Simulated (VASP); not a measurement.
# W (Im-3m) in VASP: single point with r2SCAN

Aim: the single point of W with r2SCAN.

All numbers are computed with VASP 6.6.1; they aren't measurements. Logs are shortened: lines on timing, memory, paths and dates and some standing lists are left out, and cuts for length are marked.

## Step 1: The cell of the first run

It takes space group Im-3m (No. 229, cubic). The conventional cell has a = 3.169 Å, b = 3.169 Å, c = 3.169 Å, α = 90.00°, β = 90.00°, γ = 90.00°. Within 3.6 Å of W (site symmetry m-3m) lie 14 W at 2.74 to 3.17 Å.

## Step 2: Single point, r2SCAN

POSCAR reads:

```
W
1.0
   -1.5844634717      1.5844634717      1.5844634717
    1.5844634717     -1.5844634717      1.5844634717
    1.5844634717      1.5844634717     -1.5844634717
W
1
Direct
    0.0000000000      0.0000000000      0.0000000000
```

INCAR.step1 reads:

```
  PREC = Accurate
  ENCUT = 550
  ISMEAR = 0
  SIGMA = 0.1
  LREAL = F
  LASPH = T
  NELM = 120
  NBANDS = 13
  GGA = PE
  ALGO = Normal
  EDIFF = 1E-5
  LWAVE = T
  LCHARG = F
  GGA_COMPAT = F
```

INCAR.step2 reads:

```
  PREC = Accurate
  ENCUT = 550
  EDIFF = 1E-6
  ISMEAR = 0
  SIGMA = 0.1
  LREAL = F
  LASPH = T
  NELM = 120
  ALGO = Normal
  ISIF = 2
  LWAVE = F
  LCHARG = T
  METAGGA = R2SCAN
  LMIXTAU = T
  LELF = T
  LVHAR = T
  NBANDS = 13
  ISTART = 1
  GGA_COMPAT = F
```

KPOINTS reads:

```
Automatic mesh
0
Gamma
  18 18 18
```

Potentials or basis: VASP PAW PBE potentials, release 64 (W_sv).

Started as:

```bash
cat potpaw_PBE.64/W_sv/POTCAR > POTCAR
cp INCAR.step1 INCAR
mpirun -np 1 vasp_std > vasp.out
cp INCAR.step2 INCAR
mpirun -np 1 vasp_std > vasp.out
```

OUTCAR:

```text
PREC = Accurate
   ENCUT = 550
   EDIFF = 1E-6
   ISMEAR = 0
   LREAL = F
   LASPH = T
   NELM = 120
   ISIF = 2
   METAGGA = R2SCAN
   ISTART = 1

 ion  position               nearest neighbor table
   1  0.000  0.000  0.000-

  LATTYP: Found a body centered cubic cell.
 ALAT       =     3.1689269434

  Lattice vectors:

 A1 = (  -1.5844634717,   1.5844634717,   1.5844634717)
 A2 = (   1.5844634717,  -1.5844634717,   1.5844634717)
 A3 = (   1.5844634717,   1.5844634717,  -1.5844634717)

Analysis of symmetry for initial positions (statically):
=====================================================================
 Subroutine PRICEL returns:
 Original cell was already a primitive cell.

 Routine SETGRP: Setting up the symmetry group for a
 body centered cubic supercell.

 Subroutine GETGRP returns: Found 48 space group operations
 (whereof 48 operations were pure point group operations)
 out of a pool of 48 trial point group operations.

The static configuration has the point symmetry O_h .

Analysis of symmetry for dynamics (positions and initial velocities):
=====================================================================
 Subroutine PRICEL returns:
 Original cell was already a primitive cell.

 Routine SETGRP: Setting up the symmetry group for a
 body centered cubic supercell.

 Subroutine GETGRP returns: Found 48 space group operations
 (whereof 48 operations were pure point group operations)
 out of a pool of 48 trial point group operations.

The dynamic configuration has the point symmetry O_h .

 Subroutine INISYM returns: Found 48 space group operations
 (whereof 48 operations are pure point group operations),
 and found     1 'primitive' translations

----------------------------------------------------------------------------------------

                                     Primitive cell

  volume of cell :      15.9113

  direct lattice vectors                    reciprocal lattice vectors
    -1.584463472  1.584463472  1.584463472     0.000000000  0.315564233  0.315564233
     1.584463472 -1.584463472  1.584463472     0.315564233  0.000000000  0.315564233
     1.584463472  1.584463472 -1.584463472     0.315564233  0.315564233  0.000000000

  length of vectors
     2.744371236  2.744371236  2.744371236     0.446275218  0.446275218  0.446275218

[... 83 lines left out ...]
   NFREE  =      0    steps in history (QN), initial steepest desc. (CG)
   ISIF   =      2    stress and relaxation
   ISYM   =      2    0-nonsym 1-usesym 2-fastsym
   POTIM  = 0.5000    time-step for ionic-motion
   TEBEG  =    0.0;   TEEND  =   0.0 temperature during run
   PSTRESS=    0.0 pullay stress
   NELECT =      14.0000    total number of electrons
   NUPDOWN=      -1.0000    fix difference up-down
   EMIN   =  10.00;   EMAX   =-10.00  energy-range for DOS
   EFERMI =   0.00;   METHOD = LEGACY
   ISMEAR =     0;   SIGMA  =   0.10  broadening in eV -4-tet -1-fermi 0-gaus
   EFERMI_NEDOS =   21; number of points for ismear=-14 and -15
   IALGO  =     38    algorithm
   IMIX   =      4    mixing-type and parameters
     AMIX     =   0.40;   BMIX     =  1.00
     AMIX_MAG =   1.60;   BMIX_MAG =  1.00
  volume/ion in A,a.u.               =      15.91       107.38
  Fermi-wavevector in a.u.,A,eV,Ry     =   1.568731  2.964473 33.482829  2.460918
  Thomas-Fermi vector in A             =   2.670719
   LORBIT       =      0    0 simple, 1 ext, 2 COOP (PROOUT), +10 PAW based schemes
   METAGGA = R2SCAN    functional components
   LHFCALC =     F    Hartree Fock is set to
   AEXX    =    0.0000 exact exchange contribution
   IVDW    =     0    specifies the selected vdW correction
   LEPSILON=     F    determine dielectric tensor
   LRPA    =     F    only Hartree local field effects (RPA)
 non-spin polarized calculation
 Gauss-broadening in eV      SIGMA  =   0.10
  energy-cutoff  :      550.00
  volume of cell :       15.91
 maximum number of plane-waves:       478
 NGX is ok and might be reduce to    24

 number of electron      14.0000002 magnetization

 Free energy of the ion-electron system (eV)
  ---------------------------------------------------
  ext. energy  EPLUGINS =         0.00000000
  ---------------------------------------------------
  free energy    TOTEN  =       -51.34775019 eV

  energy without entropy =      -51.34415056  energy(sigma->0) =      -51.34595037

 E-fermi :  11.2290     XC(G=0): -14.9339

 val. band max:       11.2189961922   @ k =  -0.1667   0.1667   0.0556
 cond. band min:      11.2410195762   @ k =  -0.3889   0.3889   0.2778
 fundamental gap:      0.0220233840
 Fermi energy:        11.2290454371

 k-point     1 :       0.0000    0.0000    0.0000
  band No.  band energies     occupation
      1     -64.8768      2.00000
      2     -27.7432      2.00000
      3     -27.7432      2.00000
      4     -27.7432      2.00000
      5       1.1278      2.00000
      6       9.9617      2.00000
      7       9.9617      2.00000
      8       9.9617      2.00000
      9      13.7936      0.00000
     10      13.7937      0.00000
     11      26.4857      0.00000
     12      26.4857      0.00000
     13      26.4857      0.00000
[... 354 lines left out ...]
  band No.  band energies     occupation
      1     -64.7278      2.00000
      2     -29.0159      2.00000
      3     -28.2183      2.00000
      4     -27.8106      2.00000
      5       5.1509      2.00000
      6       7.6609      2.00000
      7      10.5165      2.00000
      8      13.4776      0.00000
      9      14.8753      0.00000
     10      17.8375      0.00000
     11      22.7006      0.00000
     12      24.4138      0.00000
     13      28.7746      0.00000

 [... further k-points ...]

------------------------ aborting loop because EDIFF is reached ----------------------------------------

  FORCE on cell =-STRESS in cart. coord.  units (eV):
  Direction    XX          YY          ZZ          XY          YZ          ZX
  --------------------------------------------------------------------------------------
  -------------------------------------------------------------------------------------
  Total        0.1069671      0.1069671      0.1069671      0.0000000      0.0000000      0.0000000
  in kB       10.7709549     10.7709549     10.7709549      0.0000000      0.0000000      0.0000000
  external PRESSURE =      10.7709549 kB  Pullay stress =       0.0000000 kB

 VOLUME and BASIS-vectors are now :
 -----------------------------------------------------------------------------
  energy-cutoff  :      550.00
  volume of cell :       15.91
      direct lattice vectors                 reciprocal lattice vectors
    -1.584463472  1.584463472  1.584463472     0.000000000  0.315564233  0.315564233
     1.584463472 -1.584463472  1.584463472     0.315564233  0.000000000  0.315564233
     1.584463472  1.584463472 -1.584463472     0.315564233  0.315564233  0.000000000

 POSITION                                       TOTAL-FORCE (eV/Angst)
 -----------------------------------------------------------------------------------
      0.00000      0.00000      0.00000         0.000000      0.000000      0.000000
 -----------------------------------------------------------------------------------
    total drift:                                0.000000      0.000000      0.000000

  FREE ENERGIE OF THE ION-ELECTRON SYSTEM (eV)
  ---------------------------------------------------
  free  energy   TOTEN  =       -51.3477501882 eV

  energy  without entropy=      -51.3441505588  energy(sigma->0) =      -51.34595037
```

It used 110 s of CPU time on 1 thread of Intel(R) Xeon(R) Processor (Emerald Rapids), on a shared host.

Results:

* Free energy: -51.3478 eV
* Pressure: 1.1 GPa
* Band gap on the k mesh: zero (bands 7 and 8 overlap by 6.59 eV)

Levels at points of the mesh, in eV from the Fermi level:
```tsv
k point	band 3	band 4	band 5	band 6	band 7	band 8	band 9	band 10	band 11	band 12
(0.00, 0.00, 0.00)	-38.97	-38.97	-10.10	-1.27	-1.27	-1.27	2.56	2.56	15.26	15.26
(0.50, 0.00, 0.00)	-39.41	-38.98	-6.53	-3.72	0.52	2.40	3.45	6.32	11.61	12.07
(0.50, 0.50, 0.50)	-39.92	-39.92	-5.98	-5.98	5.32	5.32	5.32	8.52	8.52	8.52
```

Caveat: the PAW data sets were made with another functional, which shifts forces and pressure a little; spin-orbit coupling is left out, which moves the levels of the heavy elements.

The gap in the log of VASP goes by the Fermi energy; the results here count the filled bands.